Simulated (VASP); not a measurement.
# Ba3WN3 (P6_3/m) in VASP: single point with PBE

Aim: the single point of Ba3WN3 with PBE.

Program: VASP 6.6.1. These are calculated values, not measurements. Logs are shortened: lines on timing, memory, paths and dates and some standing lists are left out, and cuts for length are marked.

### Step 1. The cell of the first run

The structure is hexagonal, space group P6_3/m (No. 176). The conventional cell has a = 8.465 Å, b = 8.465 Å, c = 5.684 Å, α = 90.00°, β = 90.00°, γ = 120.00°. Ba (site symmetry m) has 5 N at 2.90 to 3.13 Å and 3 W at 3.51 to 3.70 Å and 6 Ba at 3.94 to 4.11 Å within 4.2 Å. W (site symmetry -6) has 3 N at 1.86 Å within 2.5 Å. Within 2.5 Å of N (site symmetry m) lie 1 W at 1.86 Å.

### Step 2. Single point, PBE

INCAR

```
SYSTEM = Ba3WN3
PREC = Accurate ; ENCUT = 520
EDIFF = 1E-6 ; ISMEAR = -1
SIGMA = 0.05 ; LREAL = .FALSE.
LASPH = .TRUE. ; NELM = 100
ALGO = Normal ; ISIF = 2
LWAVE = .FALSE. ; LCHARG = .TRUE.
GGA = PE ; LELF = .TRUE.
LVHAR = .TRUE. ; NBANDS = 72
```

KPOINTS

```
regular mesh
0
G
  5 5 6
  0 0 0
```

POSCAR

```
Ba3WN3
1.0
    8.4645316341      0.0000000000      0.0000000000
   -4.2322658170      7.3304994263      0.0000000000
    0.0000000000      0.0000000000      5.6840730000
Ba W N
6 2 6
Direct
    0.9071197672      0.6417307517      0.2500000000
    0.7346109845      0.0928802328      0.2500000000
    0.3582692483      0.2653890155      0.2500000000
    0.0928802328      0.3582692483      0.7500000000
    0.2653890155      0.9071197672      0.7500000000
    0.6417307517      0.7346109845      0.7500000000
    0.6666666667      0.3333333333      0.7500000000
    0.3333333333      0.6666666667      0.2500000000
    0.8740487610      0.5642196813      0.7500000000
    0.6901709203      0.1259512390      0.7500000000
    0.4357803187      0.3098290797      0.7500000000
    0.1259512390      0.4357803187      0.2500000000
    0.3098290797      0.8740487610      0.2500000000
    0.5642196813      0.6901709203      0.2500000000
```

Potentials or basis: VASP PAW PBE potentials, release 64 (Ba_sv, W_sv, N).

On the command line:

```console
$ cat potpaw_PBE.64/Ba_sv/POTCAR potpaw_PBE.64/W_sv/POTCAR potpaw_PBE.64/N/POTCAR > POTCAR
$ mpirun -np 1 vasp_std > vasp.out
```

OUTCAR:

```text
SYSTEM = Ba3WN3
   PREC = Accurate
   ENCUT = 520
   EDIFF = 1E-6
   ISMEAR = -1
   LREAL = .FALSE.
   LASPH = .TRUE.
   NELM = 100
   ISIF = 2
   GGA = PE

 ion  position               nearest neighbor table
   1  0.907  0.642  0.250-   9 2.90   9 2.90  13 2.96  12 3.11  14 3.13   8 3.51   7 3.70   7 3.70
                             6 3.94   6 3.94   5 3.94   5 3.94   2 4.11   3 4.11   4 4.48   4 4.48
   2  0.735  0.093  0.250-  10 2.90  10 2.90  14 2.96  13 3.11  12 3.13   8 3.51   7 3.70   7 3.70
                             6 3.94   6 3.94   4 3.94   4 3.94   3 4.11   1 4.11   5 4.48   5 4.48
   3  0.358  0.265  0.250-  11 2.90  11 2.90  12 2.96  14 3.11  13 3.13   8 3.51   7 3.70   7 3.70
                             4 3.94   4 3.94   5 3.94   5 3.94   2 4.11   1 4.11   6 4.48   6 4.48
   4  0.093  0.358  0.750-  12 2.90  12 2.90  10 2.96   9 3.11  11 3.13   7 3.51   8 3.70   8 3.70
                             3 3.94   3 3.94   2 3.94   2 3.94   5 4.11   6 4.11   1 4.48   1 4.48
   5  0.265  0.907  0.750-  13 2.90  13 2.90  11 2.96  10 3.11   9 3.13   7 3.51   8 3.70   8 3.70
                             3 3.94   3 3.94   1 3.94   1 3.94   6 4.11   4 4.11   2 4.48   2 4.48
   6  0.642  0.735  0.750-  14 2.90  14 2.90   9 2.96  11 3.11  10 3.13   7 3.51   8 3.70   8 3.70
                             1 3.94   1 3.94   2 3.94   2 3.94   5 4.11   4 4.11   3 4.48   3 4.48
   7  0.667  0.333  0.750-  10 1.86   9 1.86  11 1.86   4 3.51   5 3.51   6 3.51   2 3.70   2 3.70
                             1 3.70   1 3.70   3 3.70   3 3.70
   8  0.333  0.667  0.250-  13 1.86  12 1.86  14 1.86   1 3.51   2 3.51   3 3.51   5 3.70   5 3.70
                             4 3.70   4 3.70   6 3.70   6 3.70
   9  0.874  0.564  0.750-   7 1.86   1 2.90   1 2.90   6 2.96   4 3.11   5 3.13
  10  0.690  0.126  0.750-   7 1.86   2 2.90   2 2.90   4 2.96   5 3.11   6 3.13
  11  0.436  0.310  0.750-   7 1.86   3 2.90   3 2.90   5 2.96   6 3.11   4 3.13
  12  0.126  0.436  0.250-   8 1.86   4 2.90   4 2.90   3 2.96   1 3.11   2 3.13
  13  0.310  0.874  0.250-   8 1.86   5 2.90   5 2.90   1 2.96   2 3.11   3 3.13
  14  0.564  0.690  0.250-   8 1.86   6 2.90   6 2.90   2 2.96   3 3.11   1 3.13

  LATTYP: Found a hexagonal cell.
 ALAT       =     8.4645316341
 C/A-ratio  =     0.6715165405

  Lattice vectors:

 A1 = (   8.4645316341,   0.0000000000,   0.0000000000)
 A2 = (  -4.2322658170,   7.3304994263,   0.0000000000)
 A3 = (   0.0000000000,   0.0000000000,   5.6840730000)

Analysis of symmetry for initial positions (statically):
=====================================================================
 Subroutine PRICEL returns:
 Original cell was already a primitive cell.

 Routine SETGRP: Setting up the symmetry group for a
 hexagonal supercell.

 Subroutine GETGRP returns: Found 12 space group operations
 (whereof  6 operations were pure point group operations)
 out of a pool of 24 trial point group operations.

The static configuration has the point symmetry S_6 .
 The point group associated with its full space group is C_6h.

Analysis of symmetry for dynamics (positions and initial velocities):
=====================================================================
 Subroutine PRICEL returns:
 Original cell was already a primitive cell.

 Routine SETGRP: Setting up the symmetry group for a
 hexagonal supercell.

 Subroutine GETGRP returns: Found 12 space group operations
 (whereof  6 operations were pure point group operations)
 out of a pool of 24 trial point group operations.

The dynamic configuration has the point symmetry S_6 .
 The point group associated with its full space group is C_6h.

 Subroutine INISYM returns: Found 12 space group operations
 (whereof  6 operations are pure point group operations),
 and found     1 'primitive' translations

----------------------------------------------------------------------------------------

                                     Primitive cell

  volume of cell :     352.6924

  direct lattice vectors                    reciprocal lattice vectors
     8.464531634  0.000000000  0.000000000     0.118140027  0.068208177  0.000000000
    -4.232265817  7.330499426  0.000000000     0.000000000  0.136416353  0.000000000
     0.000000000  0.000000000  5.684073000     0.000000000  0.000000000  0.175930182
[... 49 lines left out ...]
     0.000000000  0.027283271  0.000000000     0.000000000  0.200000000  0.000000000
     0.000000000  0.000000000  0.029321697     0.000000000  0.000000000  0.166666667

  Length of vectors
     0.027283271  0.027283271  0.029321697

  Shift w.r.t. Gamma in fractional coordinates (k-lattice)
     0.000000000  0.000000000  0.000000000

 Subroutine IBZKPT returns following result:
 ===========================================

 Found     20 irreducible k-points:

 Following reciprocal coordinates:
            Coordinates               Weight
  0.000000  0.000000  0.000000      1.000000
  0.200000  0.000000  0.000000      6.000000
  0.400000  0.000000  0.000000      6.000000
  0.200000  0.200000  0.000000      6.000000
  0.400000  0.200000  0.000000      6.000000
  0.000000  0.000000  0.166667      2.000000
[... 12 lines left out ...]
  0.200000  0.200000  0.500000      6.000000
  0.400000  0.200000  0.500000      6.000000
   k-points           NKPTS =     20   k-points in BZ     NKDIM =     20   number of bands    NBANDS=     72
   number of dos      NEDOS =    301   number of ions     NIONS =     14
   total plane-waves  NPLWV = 172032
   dimension x,y,z NGX =    64 NGY =   64 NGZ =   42
   dimension x,y,z NGXF=   128 NGYF=  128 NGZF=   84
   ions per type =               6   2   6
   NGX,Y,Z   is equivalent  to a cutoff of  12.57, 12.57, 12.28 a.u.
   NGXF,Y,Z  is equivalent  to a cutoff of  25.14, 25.14, 24.57 a.u.
 SYSTEM =  Ba3WN3
   PREC   = accura    normal or accurate (medium, high low for compatibility)
   ISTART =      0    job   : 0-new  1-cont  2-samecut
   ICHARG =      2    charge: 1-file 2-atom 10-const
   ISPIN  =      1    spin polarized calculation?
   LNONCOLLINEAR =      F non collinear calculations
   LSORBIT =      F    spin-orbit coupling
   LASPH  =      T    aspherical Exc in radial PAW
   ENCUT  =  520.0 eV  38.22 Ry    6.18 a.u.  15.74 15.74 10.57*2*pi/ulx,y,z
   NELM   =    100;   NELMIN=  2; NELMDL= -5     # of ELM steps
   EDIFF  = 0.1E-05   stopping-criterion for ELM
   LREAL  =      F    real-space projection
   EDIFFG = 0.1E-04   stopping-criterion for IOM
   NSW    =      0    number of steps for IOM
   IBRION =     -1    ionic relax: 0-MD 1-quasi-New 2-CG
   NFREE  =      0    steps in history (QN), initial steepest desc. (CG)
   ISIF   =      2    stress and relaxation
   ISYM   =      2    0-nonsym 1-usesym 2-fastsym
   POTIM  = 0.5000    time-step for ionic-motion
   TEBEG  =    0.0;   TEEND  =   0.0 temperature during run
   PSTRESS=    0.0 pullay stress
   NELECT =     118.0000    total number of electrons
   NUPDOWN=      -1.0000    fix difference up-down
   EMIN   =  10.00;   EMAX   =-10.00  energy-range for DOS
   EFERMI =   0.00;   METHOD = LEGACY
   ISMEAR =    -1;   SIGMA  =   0.05  broadening in eV -4-tet -1-fermi 0-gaus
   EFERMI_NEDOS =   21; number of points for ismear=-14 and -15
   IALGO  =     38    algorithm
   IMIX   =      4    mixing-type and parameters
     AMIX     =   0.40;   BMIX     =  1.00
     AMIX_MAG =   1.60;   BMIX_MAG =  1.00
  volume/ion in A,a.u.               =      25.19       170.01
  Fermi-wavevector in a.u.,A,eV,Ry     =   1.136502  2.147677 17.573779  1.291636
  Thomas-Fermi vector in A             =   2.273207
   LORBIT       =      0    0 simple, 1 ext, 2 COOP (PROOUT), +10 PAW based schemes
   GGA     = PE    functional components
   LHFCALC =     F    Hartree Fock is set to
   AEXX    =    0.0000 exact exchange contribution
   IVDW    =     0    specifies the selected vdW correction
   LEPSILON=     F    determine dielectric tensor
   LRPA    =     F    only Hartree local field effects (RPA)
 non-spin polarized calculation
  energy-cutoff  :      520.00
  volume of cell :      352.69
 maximum number of plane-waves:      9526
 NGX is ok and might be reduce to    64

 number of electron     118.0000002 magnetization

 Free energy of the ion-electron system (eV)
  ---------------------------------------------------
  ext. energy  EPLUGINS =         0.00000000
  ---------------------------------------------------
  free energy    TOTEN  =       -97.67520996 eV

  energy without entropy =      -97.64947412  energy(sigma->0) =      -97.66234204

 E-fermi :   3.8357     XC(G=0):  -9.2496

 val. band max:        3.8238104742   @ k =   0.4000   0.0000   0.5000
 cond. band min:       3.8408171495   @ k =   0.0000   0.0000   0.5000
 fundamental gap:      0.0170066752
 Fermi energy:         3.8357325124

 k-point     1 :       0.0000    0.0000    0.0000
  band No.  band energies     occupation
      1     -70.5180      2.00000
      2     -70.5180      2.00000
      3     -34.9905      2.00000
      4     -34.9905      2.00000
      5     -34.9903      2.00000
      6     -34.9903      2.00000
[... 1469 lines left out ...]
     70       6.7870      0.00000
     71       6.8832      0.00000
 [bands above 71 left out]

------------------------ aborting loop because EDIFF is reached ----------------------------------------

  FORCE on cell =-STRESS in cart. coord.  units (eV):
  Direction    XX          YY          ZZ          XY          YZ          ZX
  --------------------------------------------------------------------------------------
  -------------------------------------------------------------------------------------
  Total        0.8396980      0.8396980     -0.1721993      0.0000023      0.0000000     -0.0000000
  in kB        3.8144996      3.8144996     -0.7822506      0.0000106      0.0000000     -0.0000000
  external PRESSURE =       2.2822495 kB  Pullay stress =       0.0000000 kB

 VOLUME and BASIS-vectors are now :
 -----------------------------------------------------------------------------
  energy-cutoff  :      520.00
  volume of cell :      352.69
      direct lattice vectors                 reciprocal lattice vectors
     8.464531634  0.000000000  0.000000000     0.118140027  0.068208177  0.000000000
    -4.232265817  7.330499426  0.000000000     0.000000000  0.136416353  0.000000000
     0.000000000  0.000000000  5.684073000     0.000000000  0.000000000  0.175930182

 POSITION                                       TOTAL-FORCE (eV/Angst)
 -----------------------------------------------------------------------------------
      4.96237      4.70421      1.42102        -0.018073      0.012701      0.000000
      5.82504      0.68086      1.42102         0.020036      0.009301      0.000000
      1.90938      1.94543      1.42102        -0.001963     -0.022002      0.000000
     -0.73010      2.62629      4.26305         0.018073     -0.012701      0.000000
     -1.59278      6.64964      4.26305        -0.020036     -0.009301      0.000000
      2.32288      5.38507      4.26305         0.001963      0.022002      0.000000
      4.23227      2.44350      4.26305        -0.000000     -0.000000      0.000000
     -0.00000      4.88700      1.42102        -0.000000     -0.000000     -0.000000
      5.01049      4.13601      4.26305         0.068666      0.115609     -0.000000
      5.30891      0.92329      4.26305         0.065787     -0.117271     -0.000000
      2.37740      2.27120      4.26305        -0.134453      0.001663      0.000000
     -0.77822      3.19449      1.42102        -0.068666     -0.115609     -0.000000
     -1.07665      6.40721      1.42102        -0.065787      0.117271      0.000000
      1.85487      5.05930      1.42102         0.134453     -0.001663     -0.000000
 -----------------------------------------------------------------------------------
    total drift:                                0.000001     -0.000000      0.000000

  FREE ENERGIE OF THE ION-ELECTRON SYSTEM (eV)
  ---------------------------------------------------
  free  energy   TOTEN  =       -97.6752099605 eV

  energy  without entropy=      -97.6494741248  energy(sigma->0) =      -97.66234204
```

Wall time 14 min (1 thread of Intel Xeon (Emerald Rapids), shared host); peak memory 0.68 GiB.

What came out:

- Free energy: -97.6752 eV
- Pressure: 0.2 GPa
- Largest force: 0.134 eV/Å
- Band gap on the k mesh: zero (bands 59 and 60 overlap by 0.09 eV)

Forces in eV/Å, atoms in the order of the input:
```
Ba  -0.018  0.013  0.000
Ba   0.020  0.009  0.000
Ba  -0.002 -0.022  0.000
Ba   0.018 -0.013  0.000
Ba  -0.020 -0.009  0.000
Ba   0.002  0.022  0.000
W    0.000  0.000  0.000
W    0.000  0.000  0.000
N    0.069  0.116  0.000
N    0.066 -0.117  0.000
N   -0.134  0.002  0.000
N   -0.069 -0.116  0.000
N   -0.066  0.117  0.000
N    0.134 -0.002  0.000
```

Caveat: spin-orbit coupling is left out, which moves the levels of the heavy elements.
